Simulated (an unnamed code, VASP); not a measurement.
# One calculation of Si, two programs

File INCAR:

```
PREC = Accurate
ENCUT = 520
EDIFF = 1E-6
ISMEAR = 0
SIGMA = 0.15
LREAL = F
LASPH = T
NELM = 60
ALGO = Normal
ISIF = 2
LWAVE = F
LCHARG = T
LELF = T
LVHAR = T
NBANDS = 26
```

KPOINTS

```
regular mesh
0
Gamma
  10 10 8
```

POSCAR

```
Si
1.0
    4.5521371177     -2.4347064048      0.0000000000
    4.5521371177      2.4347064048      0.0000000000
    0.0000000000      0.0000000000      5.3276483681
Si
8
Direct
    0.5000000000      0.5000000000      0.7652995482
    0.5000000000      0.5000000000      0.2242869282
    1.0000000000      0.0000000000      0.2757130718
    0.0000000000      1.0000000000      0.7347004518
    0.7262158274      0.7262158274      0.5140775056
    0.2262158274      0.2262158274     -0.0140775056
    0.2737841726      0.2737841726      0.5140775056
    0.7737841726      0.7737841726     -0.0140775056
```

Input for the unnamed code:

```yaml
crystal:
  lattice:
    - [4.5521371177, -2.4347064048, 0.0]
    - [4.5521371177, 2.4347064048, 0.0]
    - [0.0, 0.0, 5.3276483681]
  atoms:
    - { symbol: Si, position: [0.5, 0.5, 0.7652995482] }
    - { symbol: Si, position: [0.5, 0.5, 0.2242869282] }
    - { symbol: Si, position: [1.0, 0.0, 0.2757130718] }
    - { symbol: Si, position: [0.0, 1.0, 0.7347004518] }
    - { symbol: Si, position: [0.7262158274, 0.7262158274, 0.5140775056] }
    - { symbol: Si, position: [0.2262158274, 0.2262158274, -0.0140775056] }
    - { symbol: Si, position: [0.2737841726, 0.2737841726, 0.5140775056] }
    - { symbol: Si, position: [0.7737841726, 0.7737841726, -0.0140775056] }
basis:
  ecutwfc: 420
kpoints:
  mp_grid: { grid: [10, 10, 8] }
hamiltonian:
  xc: lda
scf:
  occupations: { method: gaussian, width: 0.15 }
output:
  forces: true
  stress: true
  eigenvalues: true
```

Change from the starting cell: mode 14 (231.3 1/cm) frozen in, largest displacement +0.075 Å.

Alike in both runs: task single point; functional LDA; k mesh 10 × 10 × 8; occupations gaussian, width 0.15 eV; no spin polarisation.

|  | VASP | unnamed code |
| --- | --- | --- |
| version | VASP 6.6.1 | unnamed code |
| potentials or method | VASP PAW LDA potentials, release 64 (Si) | scalar-relativistic, plane waves, PAW |
| plane-wave cutoff (eV) | 520 | 420 |
| valence electrons in the cell | 32 | 32 |

The unnamed code gave:

- gap on the k mesh at the Fermi level (eV): none
- pressure (GPa): 0.4
- traceless stress, the component that is largest in VASP (GPa): -0.23
- rms of the force components (eV/Å): 0.197

Estimate VASP's values.

gap on the k mesh at the Fermi level (eV): none; pressure (GPa): 0.5; traceless stress, the component that is largest in VASP (GPa): -0.21; rms of the force components (eV/Å): 0.198.

LDA's correlation is that of Perdew and Zunger in VASP and of Perdew and Wang (1992) in the unnamed code. Atom by atom the forces differ by 0.001 eV/Å (rms over components). A gap of «none» marks a metal or a gap that the smearing closes.

Time and hardware:

|  | unnamed code | VASP |
| --- | --- | --- |
| wall time | 11 s | not given |
| run on | 2 threads | 1 core |
| processor | virtual AMD Turin (Zen 5) | Intel Xeon Platinum 8488C (Sapphire Rapids) |
| launch command | `dft run input.yaml --threads 2 --pin off --max-ram 5120MiB --backend cpu --events-out ev --progress --plain --runs-dir out` | `mpirun -np 1 vasp_std > vasp.out` |

Each time is that of a single run on a shared host, so it is rough. A time includes anything else that the run computed. The unnamed code was a development build.
